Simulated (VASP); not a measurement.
# SnO2 (P6_3/mmc) in VASP: further runs

The runs below take SnO2 through single point, with PBE+D3(BJ).

All numbers are computed with VASP 6.6.1; they aren't measurements. Logs are shortened: lines on timing, memory, paths and dates and some standing lists are left out, and cuts for length are marked.

## 1. The cell of the first run

It takes space group P6_3/mmc (No. 194, hexagonal). Conventional cell: a = 3.298 Å, b = 3.298 Å, c = 9.993 Å, α = 90.00°, β = 90.00°, γ = 120.00°. Sn (site symmetry -3m) has 6 O at 2.14 Å within 2.8 Å. Within 2.8 Å of O (site symmetry 3m) lie 3 Sn at 2.14 Å and 3 O at 2.73 Å.

## 2. Single point, PBE+D3(BJ) (15.69 Å³/atom)

The input, INCAR:

```
PREC = Accurate
ENCUT = 520
EDIFF = 1E-7
ISMEAR = 0
SIGMA = 0.05
LREAL = False
LASPH = True
NELM = 80
ALGO = Normal
ISIF = 2
LWAVE = False
LCHARG = False
GGA = PE
IVDW = 12
NBANDS = 35
```

The input, KPOINTS:

```
Automatic mesh
0
Gamma
  12 12 4
```

The input, POSCAR:

```
SnO2
1.0
    3.2978774867      0.0000000000      0.0000000000
   -1.6489387433      2.8560456820      0.0000000000
    0.0000000000      0.0000000000      9.9928985724
Sn O
2 4
Direct
    0.0000000000      0.0000000000      0.5000000000
    0.0000000000      0.0000000000      0.0000000000
    0.6666666667      0.3333333333      0.4017901367
    0.6666666667      0.3333333333      0.0982098633
    0.3333333333      0.6666666667      0.5982098633
    0.3333333333      0.6666666667      0.9017901367
```

Potentials or basis: VASP PAW PBE potentials, release 64 (Sn_d, O).

The run is started by

```console
cat potpaw_PBE.64/Sn_d/POTCAR potpaw_PBE.64/O/POTCAR > POTCAR
mpirun -np 1 vasp_std > vasp.out
```

OUTCAR:

```text
PREC = Accurate
   ENCUT = 520
   EDIFF = 1E-7
   ISMEAR = 0
   LREAL = False
   LASPH = True
   NELM = 80
   ISIF = 2
   GGA = PE
   IVDW = 12
 IVDW          = 12

 ion  position               nearest neighbor table
   1  0.000  0.000  0.500-   3 2.14   5 2.14   5 2.14   3 2.14   3 2.14   5 2.14
   2  0.000  0.000  0.000-   4 2.14   6 2.14   6 2.14   4 2.14   4 2.14   6 2.14
   3  0.667  0.333  0.402-   1 2.14   1 2.14   1 2.14
   4  0.667  0.333  0.098-   2 2.14   2 2.14   2 2.14
   5  0.333  0.667  0.598-   1 2.14   1 2.14   1 2.14
   6  0.333  0.667  0.902-   2 2.14   2 2.14   2 2.14

  LATTYP: Found a hexagonal cell.
 ALAT       =     3.2978774867
 C/A-ratio  =     3.0301000000

  Lattice vectors:

 A1 = (   3.2978774867,   0.0000000000,   0.0000000000)
 A2 = (  -1.6489387433,   2.8560456820,   0.0000000000)
 A3 = (   0.0000000000,   0.0000000000,   9.9928985724)

Analysis of symmetry for initial positions (statically):
=====================================================================
 Subroutine PRICEL returns:
 Original cell was already a primitive cell.

 Routine SETGRP: Setting up the symmetry group for a
 hexagonal supercell.

 Subroutine GETGRP returns: Found 24 space group operations
 (whereof 12 operations were pure point group operations)
 out of a pool of 24 trial point group operations.

The static configuration has the point symmetry D_3d.
 The point group associated with its full space group is D_6h.

Analysis of symmetry for dynamics (positions and initial velocities):
=====================================================================
 Subroutine PRICEL returns:
 Original cell was already a primitive cell.

 Routine SETGRP: Setting up the symmetry group for a
 hexagonal supercell.

 Subroutine GETGRP returns: Found 24 space group operations
 (whereof 12 operations were pure point group operations)
 out of a pool of 24 trial point group operations.

The dynamic configuration has the point symmetry D_3d.
 The point group associated with its full space group is D_6h.

 Subroutine INISYM returns: Found 24 space group operations
 (whereof 12 operations are pure point group operations),
 and found     1 'primitive' translations

----------------------------------------------------------------------------------------

                                     Primitive cell

  volume of cell :      94.1220

  direct lattice vectors                    reciprocal lattice vectors
     3.297877487  0.000000000  0.000000000     0.303225333  0.175067228  0.000000000
    -1.648938743  2.856045682  0.000000000     0.000000000  0.350134456  0.000000000
     0.000000000  0.000000000  9.992898572     0.000000000  0.000000000  0.100071065

  length of vectors
     3.297877487  3.297877487  9.992898572     0.350134456  0.350134456  0.100071065

  position of ions in fractional coordinates (direct lattice)
     0.000000000  0.000000000  0.500000000
     0.000000000  0.000000000  0.000000000
     0.666666667  0.333333333  0.401790137
     0.666666667  0.333333333  0.098209863
     0.333333333  0.666666667  0.598209863
     0.333333333  0.666666667  0.901790137

  ion indices of the primitive-cell ions
   primitive index   ion index
                 1           1
                 2           2
                 3           3
                 4           4
                 5           5
                 6           6

----------------------------------------------------------------------------------------

 KPOINTS: Automatic mesh

Automatic generation of k-mesh.
 Grid dimensions read from file:
 generate k-points for:   12   12    4

 Generating k-lattice:

  Cartesian coordinates                     Fractional coordinates (reciprocal lattice)
     0.025268778  0.014588936  0.000000000     0.083333333  0.000000000  0.000000000
     0.000000000  0.029177871  0.000000000     0.000000000  0.083333333  0.000000000
     0.000000000  0.000000000  0.025017766     0.000000000  0.000000000  0.250000000

  Length of vectors
     0.029177871  0.029177871  0.025017766

  Shift w.r.t. Gamma in fractional coordinates (k-lattice)
     0.000000000  0.000000000  0.000000000

 Subroutine IBZKPT returns following result:
 ===========================================

 Found     57 irreducible k-points:

 Following reciprocal coordinates:
            Coordinates               Weight
  0.000000  0.000000  0.000000      1.000000
  0.083333  0.000000  0.000000      6.000000
  0.166667  0.000000  0.000000      6.000000
  0.250000  0.000000  0.000000      6.000000
  0.333333  0.000000  0.000000      6.000000
  0.416667 -0.000000  0.000000      6.000000
[... 16 lines left out ...]
  0.250000  0.000000  0.250000     12.000000
  0.333333  0.000000  0.250000     12.000000
 [... further k-points ...]
   k-points           NKPTS =     57   k-points in BZ     NKDIM =     57   number of bands    NBANDS=     35
   number of dos      NEDOS =    301   number of ions     NIONS =      6
   total plane-waves  NPLWV =  62720
   dimension x,y,z NGX =    28 NGY =   28 NGZ =   80
   dimension x,y,z NGXF=    56 NGYF=   56 NGZF=  160
   ions per type =               2   4
   NGX,Y,Z   is equivalent  to a cutoff of  14.11, 14.11, 13.31 a.u.
   NGXF,Y,Z  is equivalent  to a cutoff of  28.23, 28.23, 26.62 a.u.
 SYSTEM =  unknown system
   PREC   = accura    normal or accurate (medium, high low for compatibility)
   ISTART =      0    job   : 0-new  1-cont  2-samecut
   ICHARG =      2    charge: 1-file 2-atom 10-const
   ISPIN  =      1    spin polarized calculation?
   LNONCOLLINEAR =      F non collinear calculations
   LSORBIT =      F    spin-orbit coupling
   LASPH  =      T    aspherical Exc in radial PAW
   ENCUT  =  520.0 eV  38.22 Ry    6.18 a.u.   6.13  6.13 18.58*2*pi/ulx,y,z
   NELM   =     80;   NELMIN=  2; NELMDL= -5     # of ELM steps
   EDIFF  = 0.1E-06   stopping-criterion for ELM
   LREAL  =      F    real-space projection
   EDIFFG = 0.1E-05   stopping-criterion for IOM
   NSW    =      0    number of steps for IOM
   IBRION =     -1    ionic relax: 0-MD 1-quasi-New 2-CG
   NFREE  =      0    steps in history (QN), initial steepest desc. (CG)
   ISIF   =      2    stress and relaxation
   ISYM   =      2    0-nonsym 1-usesym 2-fastsym
   POTIM  = 0.5000    time-step for ionic-motion
   TEBEG  =    0.0;   TEEND  =   0.0 temperature during run
   PSTRESS=    0.0 pullay stress
   NELECT =      52.0000    total number of electrons
   NUPDOWN=      -1.0000    fix difference up-down
   EMIN   =  10.00;   EMAX   =-10.00  energy-range for DOS
   EFERMI =   0.00;   METHOD = LEGACY
   ISMEAR =     0;   SIGMA  =   0.05  broadening in eV -4-tet -1-fermi 0-gaus
   EFERMI_NEDOS =   21; number of points for ismear=-14 and -15
   IALGO  =     38    algorithm
   IMIX   =      4    mixing-type and parameters
     AMIX     =   0.40;   BMIX     =  1.00
     AMIX_MAG =   1.60;   BMIX_MAG =  1.00
  volume/ion in A,a.u.               =      15.69       105.86
  Fermi-wavevector in a.u.,A,eV,Ry     =   1.343318  2.538503 24.551764  1.804504
  Thomas-Fermi vector in A             =   2.471402
   LORBIT       =      0    0 simple, 1 ext, 2 COOP (PROOUT), +10 PAW based schemes
   GGA     = PE    functional components
   LHFCALC =     F    Hartree Fock is set to
   AEXX    =    0.0000 exact exchange contribution
   IVDW    =    12    specifies the selected vdW correction
   LEPSILON=     F    determine dielectric tensor
   LRPA    =     F    only Hartree local field effects (RPA)
 non-spin polarized calculation
 Gauss-broadening in eV      SIGMA  =   0.05
  energy-cutoff  :      520.00
  volume of cell :       94.12
 maximum number of plane-waves:      2564
 NGX is ok and might be reduce to    28

 number of electron      52.0000005 magnetization

 Free energy of the ion-electron system (eV)
  ---------------------------------------------------
  ext. energy  EPLUGINS =         0.00000000
  ---------------------------------------------------
  free energy    TOTEN  =       -36.20680642 eV

  energy without entropy =      -36.20680642  energy(sigma->0) =      -36.20680642

 E-fermi :   3.0661     XC(G=0):  -9.4846

 val. band max:        2.7941942141   @ k =   0.2500   0.2500   0.0000
 cond. band min:       4.2557863032   @ k =   0.0000   0.0000   0.0000
 fundamental gap:      1.4615920891
 Fermi energy:         3.0661496780

 k-point     1 :       0.0000    0.0000    0.0000
  band No.  band energies     occupation
      1     -17.4884      2.00000
      2     -17.4871      2.00000
      3     -17.2624      2.00000
      4     -17.2624      2.00000
      5     -17.2623      2.00000
      6     -17.2623      2.00000
[... 27 lines left out ...]
     34      13.2886      0.00000
     35      13.2886      0.00000

 k-point     2 :       0.0833    0.0000    0.0000
  band No.  band energies     occupation
      1     -17.4669      2.00000
      2     -17.4657      2.00000
      3     -17.3111      2.00000
      4     -17.3101      2.00000
      5     -17.2519      2.00000
      6     -17.2518      2.00000
[... 27 lines left out ...]
     34      13.4393      0.00000
     35      13.7156      0.00000

 k-point     3 :       0.1667    0.0000    0.0000
  band No.  band energies     occupation
      1     -17.4784      2.00000
      2     -17.4759      2.00000
      3     -17.3737      2.00000
      4     -17.3723      2.00000
      5     -17.2288      2.00000
      6     -17.2286      2.00000
[... 27 lines left out ...]
     34      13.8353      0.00000
     35      13.9273      0.00000
[... 723 lines left out ...]
 k-point    23 :       0.2500    0.0000    0.2500
  band No.  band energies     occupation
      1     -17.6396      2.00000
      2     -17.6365      2.00000
      3     -17.3097      2.00000
      4     -17.3089      2.00000
      5     -17.2130      2.00000
      6     -17.2128      2.00000
[... 27 lines left out ...]
     34      14.2701      0.00000
     35      14.3346      0.00000

 k-point    24 :       0.3333    0.0000    0.2500
  band No.  band energies     occupation
      1     -17.7968      2.00000
      2     -17.7928      2.00000
      3     -17.2607      2.00000
      4     -17.2600      2.00000
      5     -17.2109      2.00000
      6     -17.2107      2.00000
[... 27 lines left out ...]
     34      14.6773      0.00000
     35      14.7862      0.00000

 [... further k-points ...]

------------------------ aborting loop because EDIFF is reached ----------------------------------------

 Edisp (eV)   -0.96949

 E8    (eV) :    -0.3802

  FORCE on cell =-STRESS in cart. coord.  units (eV):
  Direction    XX          YY          ZZ          XY          YZ          ZX
  --------------------------------------------------------------------------------------
  -------------------------------------------------------------------------------------
  Total      -4.55054    -4.55054     0.20626    -0.00000    -0.00000     0.00000
  in kB     -77.46088   -77.46088     3.51104    -0.00000    -0.00000     0.00000
  external pressure =      -50.47 kB  Pullay stress =        0.00 kB

 VOLUME and BASIS-vectors are now :
 -----------------------------------------------------------------------------
  energy-cutoff  :      520.00
  volume of cell :       94.12
      direct lattice vectors                 reciprocal lattice vectors
     3.297877487  0.000000000  0.000000000     0.303225333  0.175067228  0.000000000
    -1.648938743  2.856045682  0.000000000     0.000000000  0.350134456  0.000000000
     0.000000000  0.000000000  9.992898572     0.000000000  0.000000000  0.100071065

 POSITION                                       TOTAL-FORCE (eV/Angst)
 -----------------------------------------------------------------------------------
      0.00000      0.00000      4.99645        -0.000000      0.000000     -0.000000
      0.00000      0.00000      0.00000         0.000000      0.000000     -0.000000
      1.64894      0.95202      4.01505        -0.000000      0.000000      0.056891
      1.64894      0.95202      0.98140        -0.000000      0.000000     -0.056891
     -0.00000      1.90403      5.97785         0.000000     -0.000000     -0.056891
     -0.00000      1.90403      9.01150         0.000000     -0.000000      0.056891
 -----------------------------------------------------------------------------------
    total drift:                               -0.000000     -0.000000     -0.000000

  FREE ENERGIE OF THE ION-ELECTRON SYSTEM (eV)
  ---------------------------------------------------
  free  energy   TOTEN  =       -37.1762953354 eV

  energy  without entropy=      -37.1762953354  energy(sigma->0) =      -37.17629534
```

It took 5.7 min on 1 thread of Oxide Virtual Turin-like, shared host; peak memory 0.29 GiB.

What came out:

```
Free energy                : -37.1763 eV
Pressure                   : -5.0 GPa
Largest force              : 0.057 eV/Å
Band gap on the k mesh     : 1.46 eV (least direct gap 1.82 eV)
Dispersion energy per atom : -0.162 eV
```

Forces in eV/Å, atoms in the order of the input:
```
Sn   0.000  0.000  0.000
Sn   0.000  0.000  0.000
O    0.000  0.000  0.057
O    0.000  0.000 -0.057
O    0.000  0.000 -0.057
O    0.000  0.000  0.057
```

Stress tensor (GPa, compression positive):
```
-7.75  0.00  0.00
 0.00 -7.75  0.00
 0.00  0.00  0.35
```

Levels at points of the mesh, in eV from the valence-band top:
```
           k point  band 24  band 25  band 26  band 27  band 28  band 29
(0.00, 0.00, 0.00)    -1.16    -1.16    -0.35     1.46     2.47     4.94
(0.50, 0.00, 0.00)    -0.77    -0.69    -0.10     4.60     4.80     6.42
(0.00, 0.00, 0.50)    -1.18    -0.88    -0.88     2.01     2.01     5.24
(0.50, 0.00, 0.50)    -0.73    -0.37    -0.37     4.70     4.70     6.84
```

Caveat: the stress differs along the axes, from -8 to 0 GPa; spin-orbit coupling is left out, which moves the levels of the heavy elements. A k mesh can miss the band edges.

## 3. Single point, PBE+D3(BJ) (16.00 Å³/atom)

This run uses another cell than the first one, of 16.00 Å³/atom.

The input, INCAR:

```
PREC = Accurate
ENCUT = 520
EDIFF = 1E-7
ISMEAR = 0
SIGMA = 0.05
LREAL = F
LASPH = T
NELM = 80
ALGO = Normal
ISIF = 2
LWAVE = F
LCHARG = T
GGA = PE
IVDW = 12
LELF = T
LVHAR = T
NBANDS = 35
```

The input, KPOINTS:

```
regular mesh
0
Gamma
  12 12 4
```

POSCAR, as its differences from that of step 2:

```diff
@@ -2,5 +2,5 @@
 1.0
-    3.2978774867      0.0000000000      0.0000000000
-   -1.6489387433      2.8560456820      0.0000000000
-    0.0000000000      0.0000000000      9.9928985724
+    3.2534699563      0.0000000000      0.0000000000
+   -1.6267349781      2.8175876326      0.0000000000
+    0.0000000000      0.0000000000     10.4691461301
 Sn O
```

Potentials or basis: VASP PAW PBE potentials, release 64 (Sn_d, O).

The run is started by

```console
cat potpaw_PBE.64/Sn_d/POTCAR potpaw_PBE.64/O/POTCAR > POTCAR
mpirun -np 1 vasp_std > vasp.out
```

OUTCAR:

```text
PREC = Accurate
   ENCUT = 520
   EDIFF = 1E-7
   ISMEAR = 0
   LREAL = F
   LASPH = T
   NELM = 80
   ISIF = 2
   GGA = PE
   IVDW = 12
 IVDW          = 12

 ion  position               nearest neighbor table
   1  0.000  0.000  0.500-   3 2.14   5 2.14   5 2.14   3 2.14   3 2.14   5 2.14
   2  0.000  0.000  0.000-   4 2.14   6 2.14   6 2.14   4 2.14   4 2.14   6 2.14
   3  0.667  0.333  0.402-   1 2.14   1 2.14   1 2.14
   4  0.667  0.333  0.098-   2 2.14   2 2.14   2 2.14
   5  0.333  0.667  0.598-   1 2.14   1 2.14   1 2.14
   6  0.333  0.667  0.902-   2 2.14   2 2.14   2 2.14
[... 1125 lines left out ...]
  -------------------------------------------------------------------------------------
  Total      -3.10792    -3.10792    -1.63169    -0.00000    -0.00000     0.00000
  in kB     -51.88540   -51.88540   -27.24038    -0.00000    -0.00000     0.00000
  external pressure =      -43.67 kB  Pullay stress =        0.00 kB

 VOLUME and BASIS-vectors are now :
 -----------------------------------------------------------------------------
  energy-cutoff  :      520.00
  volume of cell :       95.97
      direct lattice vectors                 reciprocal lattice vectors
     3.253469956  0.000000000  0.000000000     0.307364141  0.177456770  0.000000000
    -1.626734978  2.817587633  0.000000000     0.000000000  0.354913540  0.000000000
     0.000000000  0.000000000 10.469146130     0.000000000  0.000000000  0.095518774

 POSITION                                       TOTAL-FORCE (eV/Angst)
 -----------------------------------------------------------------------------------
      0.00000      0.00000      5.23457         0.000000     -0.000000      0.000000
      0.00000      0.00000      0.00000         0.000000     -0.000000      0.000000
      1.62673      0.93920      4.20640         0.000000      0.000000      0.351309
      1.62673      0.93920      1.02817         0.000000     -0.000000     -0.351309
     -0.00000      1.87839      6.26275        -0.000000      0.000000     -0.351309
     -0.00000      1.87839      9.44097        -0.000000      0.000000      0.351309
 -----------------------------------------------------------------------------------
    total drift:                               -0.000000      0.000000      0.000000

  FREE ENERGIE OF THE ION-ELECTRON SYSTEM (eV)
  ---------------------------------------------------
  free  energy   TOTEN  =       -37.2497168514 eV

  energy  without entropy=      -37.2497168514  energy(sigma->0) =      -37.24971685
```

stdout:

```text
POSCAR found type information on POSCAR SnO
 POSCAR found :  2 types and       6 ions
 scaLAPACK will be used
 LDA part: xc-table for (Slater+PW92), standard interpolation
 POSCAR, INCAR and KPOINTS ok, starting setup
 FFT: planning ... GRIDC
 FFT: planning ... GRID_SOFT
 FFT: planning ... GRID
 WAVECAR not read
 entering main loop
```

It took 3.9 min on 1 thread of Oxide Virtual Turin-like, shared host; peak memory 0.27 GiB.

What came out:

```
Free energy                : -37.2497 eV
Pressure                   : -4.4 GPa
Largest force              : 0.351 eV/Å
Band gap on the k mesh     : 1.83 eV (least direct gap 2.15 eV)
Dispersion energy per atom : -0.158 eV
```

Forces in eV/Å, atoms in the order of the input:
```
Sn   0.000  0.000  0.000
Sn   0.000  0.000  0.000
O    0.000  0.000  0.351
O    0.000  0.000 -0.351
O    0.000  0.000 -0.351
O    0.000  0.000  0.351
```

Caveat: the cell stands under tension; spin-orbit coupling is left out, which moves the levels of the heavy elements.
